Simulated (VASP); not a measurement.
Write the native input for VASP 6.6.1 that does the following.

```
Task                   : single point
Functional             : PBE
Potentials or basis    : VASP PAW PBE potentials, release 64 (Sn_d, C)
Cutoff                 : 600 eV
k mesh                 : 5 × 5 × 3
Occupations            : gaussian, width 0.2 eV
Spin                   : no spin polarisation
Dipole correction      : no
Further INCAR settings : ALGO = Normal; EDIFF = 1e-06; NBANDS = 28
```

The structure of Sn2C3 lies in POSCAR:

```
Sn2C3
1.0
    3.3686269417      0.0000000000      0.0000000000
    0.0000000000      3.3686269417      0.0000000000
    0.0000000000      0.0000000000      5.9932382156
Sn C
2 3
Direct
    0.5000000000      0.0000000000      0.2696217490
    0.0000000000      0.5000000000      0.7303782510
    0.0000000000      0.5000000000      0.3380947360
    0.5000000000      0.0000000000      0.6619052640
    0.5000000000      0.5000000000      0.0000000000
```

The cell was generated, and may not be a known phase.

These files were run (other wordings do the same):

INCAR

```
ALGO = Normal ; EDIFF = 1E-6
ENCUT = 600 ; GGA = PE
GGA_COMPAT = F ; ISIF = 2
ISMEAR = 0 ; LASPH = T
LCHARG = T ; LELF = T
LREAL = F ; LVHAR = T
LWAVE = F ; NBANDS = 28
NELM = 120 ; PREC = Accurate
SIGMA = 0.2
```

KPOINTS

```
k-points
0
Gamma
  5 5 3
```

Potentials or basis: VASP PAW PBE potentials, release 64 (Sn_d, C).

Launch:

```bash
$ cat potpaw_PBE.64/Sn_d/POTCAR potpaw_PBE.64/C/POTCAR > POTCAR
$ mpirun -np 1 vasp_std > vasp.out
```

It gave:

```yaml
Pressure: -0.2 GPa
Largest_force: 0.009 eV/Å
Band_gap_on_the_k_mesh: zero (bands 20 and 21 overlap by 2.04 eV)
```

Caveat: the k points lie up to 0.37 Å⁻¹ apart, too coarse for converged energies and pressures of a metal; spin-orbit coupling is left out, which moves the levels of the heavy elements.

It took 36 s on 1 thread of Intel Xeon 8481C, with other jobs on the host, peak memory 0.19 GiB.
